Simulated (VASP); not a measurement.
# Ag in VASP: further runs, part 2 of 2

VASP 6.6.1.

## Step 3: Single point, PBE, non-collinear spin, zero start, spin-orbit coupling

This run uses another cell than the first one.

File INCAR:

```
SYSTEM = Ag
PREC = Accurate
ENCUT = 400
EDIFF = 1E-6
ISMEAR = -1
SIGMA = 0.05
LREAL = .FALSE.
LASPH = .TRUE.
NELM = 200
ALGO = Normal
ISIF = 2
LWAVE = .FALSE.
LCHARG = .TRUE.
LNONCOLLINEAR = .TRUE.
MAGMOM = 0 0 0
LORBIT = 11
LSORBIT = .TRUE.
GGA_COMPAT = .FALSE.
LORBMOM = .TRUE.
LMAXMIX = 4
LDIPOL = .TRUE.
IDIPOL = 3
DIPOL = 0.5 0.5 0.500
GGA = PE
LVHAR = .TRUE.
LVACPOTAV = .TRUE.
NBANDS = 22
NELMDL = -8
```

File KPOINTS:

```
Automatic mesh
0
G
  12 12 1
  0 0 0
```

File POSCAR:

```
Ag
1.0
    2.7971058870      0.0000000000      0.0000000000
   -1.3985529435      2.4223647552      0.0000000000
    0.0000000000      0.0000000000     16.0000000000
Ag
1
Direct
    0.0000000000      0.0000000000      0.5000000000
```

Potentials or basis: VASP PAW PBE potentials, release 64 (Ag).

Command:

```bash
> cat potpaw_PBE.64/Ag/POTCAR > POTCAR
> mpirun -np 1 vasp_ncl > vasp.out
```

OUTCAR:

```text
SYSTEM = Ag
   PREC = Accurate
   ENCUT = 400
   EDIFF = 1E-6
   ISMEAR = -1
   LREAL = .FALSE.
   LASPH = .TRUE.
   NELM = 200
   ISIF = 2
   LNONCOLLINEAR = .TRUE.
   LORBIT = 11
   LSORBIT = .TRUE.
   GGA = PE
   NELMDL = -8

 ion  position               nearest neighbor table
   1  0.000  0.000  0.500-

  LATTYP: Found a hexagonal cell.
 ALAT       =     2.7971058870
 C/A-ratio  =     5.7201981785

  Lattice vectors:

 A1 = (   2.7971058870,   0.0000000000,   0.0000000000)
 A2 = (  -1.3985529435,   2.4223647552,   0.0000000000)
 A3 = (   0.0000000000,   0.0000000000,  16.0000000000)

Analysis of symmetry for initial positions (statically):
=====================================================================
 Subroutine PRICEL returns:
 Original cell was already a primitive cell.

 Routine SETGRP: Setting up the symmetry group for a
 hexagonal supercell.

 Subroutine GETGRP returns: Found 24 space group operations
 (whereof 24 operations were pure point group operations)
 out of a pool of 24 trial point group operations.

The static configuration has the point symmetry D_6h.

Analysis of symmetry for dynamics (positions and initial velocities):
=====================================================================
 Subroutine PRICEL returns:
 Original cell was already a primitive cell.

 Routine SETGRP: Setting up the symmetry group for a
 hexagonal supercell.

 Subroutine GETGRP returns: Found 24 space group operations
 (whereof 24 operations were pure point group operations)
 out of a pool of 24 trial point group operations.

The dynamic configuration has the point symmetry D_6h.

Analysis of structural, dynamic, and magnetic symmetry:
=====================================================================
 Subroutine PRICEL returns:
 Original cell was already a primitive cell.

[... 641 lines left out ...]
  Total       -0.0845252     -0.0845252     -0.0492672      0.0000000      0.0000000      0.0000000
  in kB       -1.2491901     -1.2491901     -0.7281153      0.0000000      0.0000000      0.0000000
  external PRESSURE =      -1.0754985 kB  Pullay stress =       0.0000000 kB

 VOLUME and BASIS-vectors are now :
 -----------------------------------------------------------------------------
  energy-cutoff  :      400.00
  volume of cell :      108.41
      direct lattice vectors                 reciprocal lattice vectors
     2.797105887  0.000000000  0.000000000     0.357512386  0.206409872  0.000000000
    -1.398552943  2.422364755  0.000000000     0.000000000  0.412819745  0.000000000
     0.000000000  0.000000000 16.000000000     0.000000000  0.000000000  0.062500000

 POSITION                                       TOTAL-FORCE (eV/Angst)
 -----------------------------------------------------------------------------------
      0.00000      0.00000      8.00000         0.000000      0.000000      0.000000
 -----------------------------------------------------------------------------------
    total drift:                                0.000000      0.000000      0.000000

  FREE ENERGIE OF THE ION-ELECTRON SYSTEM (eV)
  ---------------------------------------------------
  free  energy   TOTEN  =        -2.2341667738 eV

  energy  without entropy=       -2.2256787664  energy(sigma->0) =       -2.22992277

 vacuum level on the upper side and lower side of the slab         2.019         2.019

 orbital moment (x)

 # of ion     p       d       tot
 ----------------------------------------
  1        -0.000   0.000   0.000
 ----------------------------------------
           -0.000   0.000   0.000

 orbital moment (y)

 # of ion     p       d       tot
 ----------------------------------------
  1         0.000   0.000   0.000
 ----------------------------------------
            0.000   0.000   0.000

 orbital moment (z)

 # of ion     p       d       tot
 ----------------------------------------
  1         0.000   0.000   0.000
 ----------------------------------------
            0.000   0.000   0.000

 Spin-Orbit-Coupling matrix elements

 Ion:    1  E_soc:     -0.0477604
 l=   1
     0.0000000    -0.0011366    -0.0019429
    -0.0011366     0.0000000    -0.0011366
    -0.0019429    -0.0011366     0.0000000
 l=   2
     0.0000000    -0.0013132     0.0000000    -0.0013132    -0.0062397
    -0.0013132     0.0000000    -0.0034885    -0.0011947    -0.0013132
     0.0000000    -0.0034885     0.0000000    -0.0034885     0.0000000
    -0.0013132    -0.0011947    -0.0034885     0.0000000    -0.0013132
    -0.0062397    -0.0013132     0.0000000    -0.0013132     0.0000000
 l=   3
     0.0000000     0.0000000     0.0000000     0.0000000     0.0000000     0.0000000     0.0000000
     0.0000000     0.0000000     0.0000000     0.0000000     0.0000000     0.0000000     0.0000000
     0.0000000     0.0000000     0.0000000     0.0000000     0.0000000     0.0000000     0.0000000
     0.0000000     0.0000000     0.0000000     0.0000000     0.0000000     0.0000000     0.0000000
     0.0000000     0.0000000     0.0000000     0.0000000     0.0000000     0.0000000     0.0000000
     0.0000000     0.0000000     0.0000000     0.0000000     0.0000000     0.0000000     0.0000000
     0.0000000     0.0000000     0.0000000     0.0000000     0.0000000     0.0000000     0.0000000

 total charge

# of ion       s       p       d       tot
------------------------------------------
    1        0.457   0.180   9.194   9.831

 magnetization (x)

# of ion       s       p       d       tot
------------------------------------------
    1       -0.000  -0.000   0.000   0.000

 magnetization (y)

# of ion       s       p       d       tot
------------------------------------------
    1        0.000   0.000  -0.000  -0.000

 magnetization (z)

# of ion       s       p       d       tot
------------------------------------------
    1        0.000  -0.000   0.000   0.000
```

stdout:

```text
POSCAR found type information on POSCAR Ag
 POSCAR found :  1 types and       1 ions
 scaLAPACK will be used
 LDA part: xc-table for (Slater+PW92), standard interpolation
 POSCAR, INCAR and KPOINTS ok, starting setup
 FFT: planning ... GRIDC
 FFT: planning ... GRID_SOFT
 FFT: planning ... GRID
 WAVECAR not read
 entering main loop
 -----------------------------------------------------------------------------
|                                                                             |
|           W    W    AA    RRRRR   N    N  II  N    N   GGGG   !!!           |
|           W    W   A  A   R    R  NN   N  II  NN   N  G    G  !!!           |
|           W    W  A    A  R    R  N N  N  II  N N  N  G       !!!           |
|           W WW W  AAAAAA  RRRRR   N  N N  II  N  N N  G  GGG   !            |
|           WW  WW  A    A  R   R   N   NN  II  N   NN  G    G                |
|           W    W  A    A  R    R  N    N  II  N    N   GGGG   !!!           |
|                                                                             |
|     Did not find any points to average over, which means that no vacuum     |
|     field-free region was found. Please increase the size of  your cell     |
|     in the dimension of the dipole correction to obtain accurate            |
|     workfunction values.                                                    |
|                                                                             |
 -----------------------------------------------------------------------------
```

Wall time 2.3 min (1 thread of Intel Xeon (Emerald Rapids), shared host); peak memory 0.32 GiB.

What came out:

```
Free energy                                           : -2.2342 eV
Net moment                                            : 0.00 μB per cell
Valence electrons inside the program's atomic spheres : Ag 9.83
```

Moments on the atoms (μB; x, y, z):
```
Ag  0.00 0.00 0.00
```

## Step 4: Single point, PBE (plane stretched by 1.1)

File INCAR:

```
SYSTEM = Ag
ALGO = Normal ; DIPOL = 0.5 0.5 0.500
EDIFF = 1E-6 ; ENCUT = 400
GGA = PE ; GGA_COMPAT = .FALSE.
IDIPOL = 3 ; ISIF = 2
ISMEAR = -1 ; LASPH = .TRUE.
LCHARG = .FALSE. ; LDIPOL = .TRUE.
LREAL = .FALSE. ; LWAVE = .FALSE.
NBANDS = 12 ; NELM = 120
NELMDL = -8 ; PREC = Accurate
SIGMA = 0.05
```

File KPOINTS:

```
k-points
0
G
  12 12 1
  0 0 0
```

File POSCAR:

```
Ag
1.0
    3.0768164757      0.0000000000      0.0000000000
   -1.5384082379      2.6646012308      0.0000000000
    0.0000000000      0.0000000000     16.0000000000
Ag
1
Direct
    0.0000000000      0.0000000000      0.5000000000
```

Command:

```bash
> cat potpaw_PBE.64/Ag/POTCAR > POTCAR
> mpirun -np 1 vasp_std > vasp.out
```

Wall time 28 s (1 thread of Intel Xeon 8481C, shared host); peak memory 0.19 GiB.

It converged, with:

```
Free energy            : -2.0039 eV
Band gap on the k mesh : zero (an odd number of electrons rules out a gap without spin polarisation)
```

Levels at points of the mesh, in eV from the Fermi level:
| k point | band 4 | band 5 | band 6 | band 7 | band 8 | band 9 |
| --- | --- | --- | --- | --- | --- | --- |
| (0.00, 0.00, 0.00) | -2.80 | -2.80 | -2.73 | 1.53 | 4.33 | 5.19 |
| (0.50, 0.00, 0.00) | -2.93 | -2.39 | 2.04 | 3.59 | 6.53 | 8.48 |

Caveat: the cell differs from its parent crystal (plane stretched by 1.1).

## Step 5: Summary

| spin | cell | gap on the mesh (eV) |
| --- | --- | --- |
| off | a = 2.797, b = 2.797, c = 23.800 Å, angles 90.0, 90.0, 120.0°, 1 atom | none |
| non-collinear, zero start, SOC | a = 2.797, b = 2.797, c = 16.000 Å, angles 90.0, 90.0, 120.0°, 1 atom | - |
| off | a = 3.077, b = 3.077, c = 16.000 Å, angles 90.0, 90.0, 120.0°, 1 atom | none |

Alike in all rows: task single point; level PBE; potentials or basis VASP PAW PBE potentials, release 64 (Ag); k mesh 12 × 12 × 1; cutoff (eV) 400; smearing fermi-dirac 0.05 eV.

Total energies depend on the potentials used, so only differences within one code and one set of settings carry meaning.
